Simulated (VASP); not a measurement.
# Zn32HS32 (a cell with a defect) in VASP: notebook

Runs on Zn32HS32 (a cell with a defect). Level: PBEsol. Tasks: single point.

All numbers are computed with VASP 6.6.1; they aren't measurements. Logs are shortened: lines on timing, memory, paths and dates and some standing lists are left out, and cuts for length are marked.

## (1) The cell of the first run

The cell holds a defect, 65 atoms: a = 10.713 Å, b = 10.713 Å, c = 10.713 Å, α = 90.00°, β = 90.00°, γ = 90.00°.

## (2) Single point, PBEsol

File INCAR:

```
  PREC = Accurate
  ENCUT = 400
  EDIFF = 1E-6
  ISMEAR = -1
  SIGMA = 0.05
  LREAL = Auto
  LASPH = True
  NELM = 120
  ALGO = Normal
  ISIF = 2
  LWAVE = False
  LCHARG = False
  GGA = PS
  NBANDS = 326
  NELECT = 576.0
  GGA_COMPAT = False
  LUSENCCL = False
```

File KPOINTS:

```
Automatic mesh
0
Gamma
  2 2 2
  0.5 0.5 0.5
```

File POSCAR:

```
Zn32HS32
1.0
   10.7125360000      0.0000000000      0.0000000000
    0.0000000000     10.7125360000      0.0000000000
    0.0000000000      0.0000000000     10.7125360000
Zn S H
32 32 1
Direct
    0.0005300000      0.0008160000      0.0034840000
    0.0004960000      0.0007340000      0.5026650000
    0.9995260000      0.5024370000      0.0043280000
    0.0010240000      0.5019800000      0.5027840000
    0.5021650000      0.9998160000      0.0042820000
    0.5017220000      0.0013310000      0.5027610000
    0.5015740000      0.5018230000      0.0032260000
    0.5409910000      0.5412880000      0.4616710000
    0.2497880000      0.2500480000      0.0045710000
    0.2432500000      0.2434800000      0.4957620000
    0.2501860000      0.7515590000      0.0033270000
    0.2504320000      0.7539380000      0.5050940000
    0.7512800000      0.2504690000      0.0033220000
    0.7537390000      0.2506520000      0.5050550000
    0.7514490000      0.7517040000      0.0030630000
    0.7553010000      0.7555850000      0.5026630000
    0.2502380000      0.0007610000      0.2530240000
    0.2499390000      0.9998430000      0.7538130000
    0.2504220000      0.4993070000      0.2499980000
    0.2416110000      0.5070720000      0.7629900000
    0.7514970000      0.0013950000      0.2527390000
    0.7511330000      0.0010230000      0.7536420000
    0.7553860000      0.5018880000      0.2487960000
    0.7538060000      0.4994150000      0.7537070000
    0.0004930000      0.2505110000      0.2530130000
    0.9995630000      0.2501900000      0.7538300000
    0.0010990000      0.7517670000      0.2527310000
    0.0007430000      0.7514030000      0.7536420000
    0.4990530000      0.2506920000      0.2499930000
    0.5068350000      0.2419280000      0.7629130000
    0.5016310000      0.7556680000      0.2488170000
    0.4991020000      0.7539890000      0.7536740000
    0.1250260000      0.1252810000      0.1286950000
    0.1240000000      0.1242770000      0.6291060000
    0.1256280000      0.6261690000      0.1279440000
    0.1258330000      0.6264450000      0.6276050000
    0.6258920000      0.1258940000      0.1279130000
    0.6261740000      0.1261240000      0.6275800000
    0.6259700000      0.6262650000      0.1278550000
    0.6289290000      0.6291680000      0.6299220000
    0.3758090000      0.3760690000      0.1262110000
    0.3571730000      0.3575070000      0.6471230000
    0.3745590000      0.8768210000      0.1270010000
    0.3760340000      0.8773990000      0.6276690000
    0.8765280000      0.3748230000      0.1270250000
    0.8771330000      0.3762850000      0.6276810000
    0.8756100000      0.8758960000      0.1280280000
    0.8768690000      0.8771500000      0.6290320000
    0.3765280000      0.1255740000      0.3768960000
    0.3740530000      0.1227060000      0.8811110000
    0.3731720000      0.6295940000      0.3738550000
    0.3762920000      0.6266790000      0.8782360000
    0.8755880000      0.1259510000      0.3780450000
    0.8752340000      0.1254040000      0.8782880000
    0.8759200000      0.6262930000      0.3777330000
    0.8754490000      0.6261870000      0.8777460000
    0.1252940000      0.3768060000      0.3769170000
    0.1223790000      0.3743150000      0.8811730000
    0.1257060000      0.8758110000      0.3780630000
    0.1251450000      0.8755320000      0.8782790000
    0.6293380000      0.3734410000      0.3738690000
    0.6264110000      0.3765900000      0.8782070000
    0.6260180000      0.8761960000      0.3777370000
    0.6258870000      0.8756920000      0.8777100000
    0.4337660000      0.4342930000      0.5808670000
```

Potentials or basis: VASP PAW PBE potentials, release 64 (Zn, S, H).

On the command line:

```sh
cat potpaw_PBE.64/Zn/POTCAR potpaw_PBE.64/S/POTCAR potpaw_PBE.64/H/POTCAR > POTCAR
mpirun -np 1 vasp_std > vasp.out
```

OUTCAR:

```text
PREC = Accurate
   ENCUT = 400
   EDIFF = 1E-6
   ISMEAR = -1
   LREAL = Auto
   LASPH = True
   NELM = 120
   ISIF = 2
   GGA = PS
   NELECT = 576.0

 ion  position               nearest neighbor table
   1  0.001  0.001  0.003-  33 2.31  47 2.32  54 2.32  60 2.32
   2  0.000  0.001  0.503-  34 2.31  48 2.31  59 2.32  53 2.32
   3  1.000  0.502  0.004-  45 2.31  35 2.31  58 2.31  56 2.32
   4  0.001  0.502  0.503-  36 2.31  55 2.32  46 2.32  57 2.32
   5  0.502  1.000  0.004-  43 2.31  37 2.31  50 2.31  64 2.32
   6  0.502  0.001  0.503-  38 2.31  63 2.32  44 2.32  49 2.32
   7  0.502  0.502  0.003-  39 2.31  41 2.32  62 2.32  52 2.32
   8  0.541  0.541  0.462-  51 2.24  61 2.24  40 2.24
   9  0.250  0.250  0.005-  33 2.31  41 2.31  50 2.32  58 2.32
  10  0.243  0.243  0.496-  49 2.29  57 2.29  34 2.30  42 2.37
  11  0.250  0.752  0.003-  43 2.31  60 2.31  35 2.32  52 2.33
  12  0.250  0.754  0.505-  44 2.30  59 2.31  36 2.32  51 2.34
  13  0.751  0.250  0.003-  45 2.31  54 2.31  37 2.32  62 2.33
  14  0.754  0.251  0.505-  46 2.30  53 2.31  38 2.32  61 2.34
[... 48 lines left out ...]
  63  0.626  0.876  0.378-  31 2.31   6 2.32  16 2.32  21 2.32
  64  0.626  0.876  0.878-  32 2.30   5 2.32  22 2.32  15 2.32
  65  0.434  0.434  0.581-  42 1.36

  LATTYP: Found a simple cubic cell.
 ALAT       =    10.7125360000

  Lattice vectors:

 A1 = (  10.7125360000,   0.0000000000,   0.0000000000)
 A2 = (   0.0000000000,  10.7125360000,   0.0000000000)
 A3 = (   0.0000000000,   0.0000000000,  10.7125360000)

Analysis of symmetry for initial positions (statically):
=====================================================================
 Subroutine PRICEL returns:
 Original cell was already a primitive cell.

 Routine SETGRP: Setting up the symmetry group for a
 simple cubic supercell.

 Subroutine GETGRP returns: Found  1 space group operations
 (whereof  1 operations were pure point group operations)
 out of a pool of 48 trial point group operations.

The static configuration has the point symmetry C_1 .

Analysis of symmetry for dynamics (positions and initial velocities):
=====================================================================
 Subroutine PRICEL returns:
 Original cell was already a primitive cell.

 Routine SETGRP: Setting up the symmetry group for a
 simple cubic supercell.

 Subroutine GETGRP returns: Found  1 space group operations
 (whereof  1 operations were pure point group operations)
 out of a pool of 48 trial point group operations.

The dynamic configuration has the point symmetry C_1 .
[... 209 lines left out ...]
   NFREE  =      0    steps in history (QN), initial steepest desc. (CG)
   ISIF   =      2    stress and relaxation
   ISYM   =      2    0-nonsym 1-usesym 2-fastsym
   POTIM  = 0.5000    time-step for ionic-motion
   TEBEG  =    0.0;   TEEND  =   0.0 temperature during run
   PSTRESS=    0.0 pullay stress
   NELECT =     576.0000    total number of electrons
   NUPDOWN=      -1.0000    fix difference up-down
   EMIN   =  10.00;   EMAX   =-10.00  energy-range for DOS
   EFERMI =   0.00;   METHOD = LEGACY
   ISMEAR =    -1;   SIGMA  =   0.05  broadening in eV -4-tet -1-fermi 0-gaus
   EFERMI_NEDOS =   21; number of points for ismear=-14 and -15
   IALGO  =     38    algorithm
   IMIX   =      4    mixing-type and parameters
     AMIX     =   0.40;   BMIX     =  1.00
     AMIX_MAG =   1.60;   BMIX_MAG =  1.00
  volume/ion in A,a.u.               =      18.91       127.63
  Fermi-wavevector in a.u.,A,eV,Ry     =   1.271520  2.402825 21.997415  1.616764
  Thomas-Fermi vector in A             =   2.404449
   LORBIT       =      0    0 simple, 1 ext, 2 COOP (PROOUT), +10 PAW based schemes
   GGA     = PS    functional components
   LHFCALC =     F    Hartree Fock is set to
   AEXX    =    0.0000 exact exchange contribution
   IVDW    =     0    specifies the selected vdW correction
   LEPSILON=     F    determine dielectric tensor
   LRPA    =     F    only Hartree local field effects (RPA)
 non-spin polarized calculation
  energy-cutoff  :      400.00
  volume of cell :     1229.35
 maximum number of plane-waves:     22331
 NGX is ok and might be reduce to    70

 number of electron     576.0000112 magnetization

 Free energy of the ion-electron system (eV)
  ---------------------------------------------------
  ext. energy  EPLUGINS =         0.00000000
  ---------------------------------------------------
  free energy    TOTEN  =      -248.30361618 eV

  energy without entropy =     -248.30361618  energy(sigma->0) =     -248.30361618

 E-fermi :   3.3574     XC(G=0):  -9.9678

 val. band max:        2.1225387362   @ k =  -0.2500  -0.2500   0.2500
 cond. band min:       5.0925376821   @ k =  -0.2500   0.2500   0.2500
 fundamental gap:      2.9699989459
 Fermi energy:         3.3573784675

 k-point     1 :       0.2500    0.2500    0.2500
  band No.  band energies     occupation
      1     -11.4627      2.00000
      2     -10.9124      2.00000
      3     -10.6961      2.00000
      4     -10.6575      2.00000
      5     -10.5579      2.00000
      6     -10.4433      2.00000
[... 1201 lines left out ...]
    299       6.3258      0.00000
    300       6.3330      0.00000
 [bands above 300 left out]

------------------------ aborting loop because EDIFF is reached ----------------------------------------

  FORCE on cell =-STRESS in cart. coord.  units (eV):
  Direction    XX          YY          ZZ          XY          YZ          ZX
  --------------------------------------------------------------------------------------
  -------------------------------------------------------------------------------------
  Total       -3.8744800     -3.8842736     -3.6385872      1.0640968     -0.2690309     -0.2920727
  in kB       -5.0494854     -5.0622492     -4.7420539      1.3868032     -0.3506193     -0.3806490
  external PRESSURE =      -4.9512628 kB  Pullay stress =       0.0000000 kB

 VOLUME and BASIS-vectors are now :
 -----------------------------------------------------------------------------
  energy-cutoff  :      400.00
  volume of cell :     1229.35
      direct lattice vectors                 reciprocal lattice vectors
    10.712536000  0.000000000  0.000000000     0.093348578  0.000000000  0.000000000
     0.000000000 10.712536000  0.000000000     0.000000000  0.093348578  0.000000000
     0.000000000  0.000000000 10.712536000     0.000000000  0.000000000  0.093348578

 POSITION                                       TOTAL-FORCE (eV/Angst)
 -----------------------------------------------------------------------------------
      0.00568      0.00874      0.03732        -0.010610     -0.012228     -0.023025
      0.00531      0.00786      5.38482        -0.019366     -0.019738     -0.035615
     10.70746      5.38237      0.04636        -0.013482     -0.019701     -0.013482
      0.01097      5.37748      5.38609        -0.011884     -0.028762     -0.016424
      5.37946     10.71056      0.04587        -0.021078     -0.014851     -0.015128
      5.37471      0.01426      5.38585        -0.029755     -0.014545     -0.015338
[... 57 lines left out ...]
      6.70484      9.38088      9.40250         0.019398      0.014974      0.024281
      4.64673      4.65238      6.22256        -0.021941     -0.022327     -0.004720
 -----------------------------------------------------------------------------------
    total drift:                                0.000577     -0.003506     -0.006471

  FREE ENERGIE OF THE ION-ELECTRON SYSTEM (eV)
  ---------------------------------------------------
  free  energy   TOTEN  =      -248.3036161787 eV

  energy  without entropy=     -248.3036161786  energy(sigma->0) =     -248.30361618
```

Wall time 5.9 min (1 × NVIDIA H100 80GB with 1 thread of AMD EPYC 7R13 (Zen 3), shared host); peak memory 2 GiB.

Results:

| Quantity | Value |
| --- | --- |
| Free energy | -248.3036 eV |
| Largest force | 0.064 eV/Å |

Forces in eV/Å, atoms in the order of the input:
```
Zn  -0.011 -0.012 -0.023
Zn  -0.019 -0.020 -0.036
Zn  -0.013 -0.020 -0.013
Zn  -0.012 -0.029 -0.016
Zn  -0.021 -0.015 -0.015
Zn  -0.030 -0.015 -0.015
Zn  -0.028 -0.027 -0.025
Zn  -0.013 -0.018 -0.005
Zn  -0.020 -0.019 -0.009
Zn  -0.040 -0.036 -0.012
Zn  -0.014 -0.017 -0.019
Zn  -0.010 -0.015 -0.008
Zn  -0.017 -0.014 -0.020
Zn  -0.018 -0.008 -0.007
Zn  -0.018 -0.015 -0.022
Zn  -0.014 -0.015 -0.017
Zn  -0.019 -0.014 -0.021
Zn  -0.009 -0.015 -0.009
Zn  -0.021 -0.023 -0.023
Zn  -0.028 -0.002 -0.005
Zn  -0.015 -0.013 -0.018
Zn  -0.017 -0.013 -0.011
Zn  -0.014 -0.024 -0.013
Zn  -0.021 -0.032 -0.021
Zn  -0.012 -0.018 -0.020
Zn  -0.015 -0.009 -0.009
Zn  -0.013 -0.014 -0.017
Zn  -0.011 -0.015 -0.011
Zn  -0.022 -0.020 -0.023
Zn  -0.004 -0.027 -0.004
Zn  -0.026 -0.012 -0.016
Zn  -0.029 -0.017 -0.020
S    0.013  0.015  0.016
S    0.029  0.028  0.007
S    0.012  0.020  0.021
S    0.013  0.017  0.010
S    0.020  0.012  0.023
S    0.019  0.012  0.010
S    0.024  0.023  0.015
S    0.019  0.020  0.008
S    0.020  0.021  0.020
S    0.039  0.037  0.035
S    0.014  0.023  0.013
S    0.015  0.017  0.011
S    0.023  0.014  0.011
S    0.016  0.015  0.012
S    0.012  0.012  0.021
S    0.017  0.016  0.015
S    0.031  0.024  0.021
S    0.011  0.027  0.003
S    0.013  0.033  0.020
S    0.022  0.011  0.008
S    0.015  0.012  0.020
S    0.012  0.013  0.019
S    0.010  0.019  0.016
S    0.015  0.018  0.024
S    0.025  0.029  0.021
S    0.028  0.009  0.002
S    0.012  0.015  0.019
S    0.011  0.011  0.019
S    0.032  0.013  0.020
S    0.013  0.021  0.009
S    0.020  0.012  0.015
S    0.019  0.015  0.024
H   -0.022 -0.022 -0.005
```

Caveat: the cell carries a net charge on a neutralising background, which shifts energy and pressure; the cell is charged against a uniform background, so pressure and absolute levels hang on convention; the PAW data sets were made with another functional, which shifts forces and pressure a little.

(Continued in part 2 of 2.)
